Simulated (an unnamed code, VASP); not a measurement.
# Hf: VASP beside the unnamed code

The input INCAR:

```
PREC     = Accurate       # precision mode
ENCUT    = 600            # plane-wave cutoff, eV
EDIFF    = 1E-7           # SCF threshold, eV
ISMEAR   = -1             # smearing method
SIGMA    = 0.1            # smearing width, eV
LREAL    = False          # projectors in reciprocal space
LASPH    = True           # aspherical terms in the spheres
NELM     = 100            # most SCF steps
ALGO     = Normal         # electronic algorithm
ISIF     = 3              # what is computed and relaxed
LWAVE    = False          # write WAVECAR
LCHARG   = False          # write CHGCAR
GGA      = PE             # functional
IBRION   = 2              # ionic algorithm
NSW      = 80             # ionic steps
EDIFFG   = -0.01          # ionic threshold
```

File KPOINTS:

```
regular mesh
0
Gamma
  9 9 9
```

The input POSCAR:

```
Hf
1.0
    0.0000000000      3.1145822620      3.1145822620
    3.1145822620      0.0000000000      3.1145822620
    3.1145822620      3.1145822620      0.0000000000
Hf
2
Direct
    0.1250000000      0.1250000000      0.1250000000
    0.8750000000      0.8750000000      0.8750000000
```

Input for the unnamed code:

```yaml
crystal:
  lattice:
    - [0.0, 3.114582262, 3.114582262]
    - [3.114582262, 0.0, 3.114582262]
    - [3.114582262, 3.114582262, 0.0]
  atoms:
    - { symbol: Hf, position: [0.125, 0.125, 0.125] }
    - { symbol: Hf, position: [0.875, 0.875, 0.875] }
hamiltonian:
  xc: pbe
  pseudopotentials:
    kind: paw
    paw:
      Hf: "pseudopotentials/Hf.paw"
basis:
  ecutwfc: 420
  fft_grid_basis: typed
kpoints:
  mp_grid: { grid: [9, 9, 9], shift: [0, 0, 0] }
magnetization:
  spin_polarized: false
scf:
  occupations: { method: fermi_dirac, width: 0.1 }
relax:
  max_steps: 60
  f_tol: 0.01
  cell: {}
```

Alike in both runs: task relaxation of cell and atoms; functional PBE; k mesh 9 × 9 × 9; occupations fermi-dirac, width 0.1 eV; no spin polarisation.

|  | VASP | unnamed code |
| --- | --- | --- |
| version | VASP 6.6.1 | unnamed code |
| potentials or method | VASP PAW PBE potentials, release 64 (Hf_pv), cutoff 600 eV | plane waves (420 eV) with PAW, scalar-relativistic |
| valence electrons in the cell | 20 | 52 |

```csv
,VASP,unnamed code,unnamed code less VASP
relaxed volume (Å³/atom),34.89,35.14,+0.252
relaxed cell length with the largest relative difference (Å),4.621,4.632,+0.0111
```

VASP's potentials hold 20 valence electrons a cell and the unnamed code's 52, so a difference there can come from the potentials and not from the codes.

Neither program's run includes spin-orbit coupling. Noted on VASP's run: the volume moved by over 15 %.

Time and hardware:

- unnamed code: 21 s of wall time on 1 thread of an Intel Xeon Platinum 8259CL (Skylake/Cascade Lake), started by `dft run input.yaml --threads 1 --pin off --max-ram 3584MiB --backend cpu --events-out ev --progress --plain --runs-dir out`.

Each run was timed once on a shared host, so it is rough. The unnamed code's time covers its whole relaxation, of 4 steps. The unnamed code was a development build.
